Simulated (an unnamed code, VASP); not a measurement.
## One calculation of HfZr2Te6, two programs

```
Zr Hf Te
1.0
     6.87780    0.00575   -0.00082
    -3.43372    5.95065   -0.01564
    -0.00046   -0.01803    7.07209
Zr Hf Te
2 1 6
Direct
  0.33331 0.66654 0.99994
  0.66653 0.33326 0.99998
  0.99993 0.99990 0.00005
  0.66779 0.99807 0.74676
  0.33008 0.32919 0.74668
  0.99894 0.66687 0.74677
  0.33236 0.00206 0.25324
  0.00117 0.33326 0.25324
  0.66990 0.67086 0.25333
```

Change from the starting cell: cell x1, atoms moved at random (sigma 0.05 Å) and cell strained at random (1.5 %), then relaxed without symmetry.

Alike in both runs: functional PBE; k mesh 6 × 6 × 4; occupations gaussian, width 0.2 eV; no spin polarisation.

The unnamed code relaxed the structure, and its values are those at the end. VASP's run is a single point on that final structure, the one shown.

```csv
,VASP,unnamed code
version,VASP 6.6.1,unnamed code
potentials or method,"VASP PAW PBE potentials, release 64 (Zr_sv, Hf_pv, Te)","scalar-relativistic, plane waves, PAW"
plane-wave cutoff (eV),520,420
valence electrons in the cell,70,146
```

```csv
,VASP,unnamed code,unnamed code less VASP
gap on the k mesh at the Fermi level (eV),none,none,-
pressure (GPa),0.1,0.1,+0.04
rms of the force components (eV/Å),0.010,0.006,-0.0033
```

A gap of «none» marks a metal or a gap that the smearing closes. VASP's potentials hold 70 valence electrons a cell and the unnamed code's 146, so a difference there can come from the potentials and not from the codes.

Neither program's run includes spin-orbit coupling.

Run times:

|  | unnamed code | VASP |
| --- | --- | --- |
| wall time | 5.6 min | not given |
| run on | 4 threads | 1 core |
| processor | Arm Neoverse V1 | Intel Xeon 6975P-C (Granite Rapids) |
| launch command | `dft run input.yaml --threads 4 --pin off --max-ram 8192MiB --backend cpu --events-out ev --progress --plain --runs-dir out` | `mpirun -np 1 vasp_std > vasp.out` |

Each run was timed once on a shared host, so it is rough. The unnamed code's time covers its whole relaxation, of 5 steps. The unnamed code was a development build. These times show the scale of the cost.
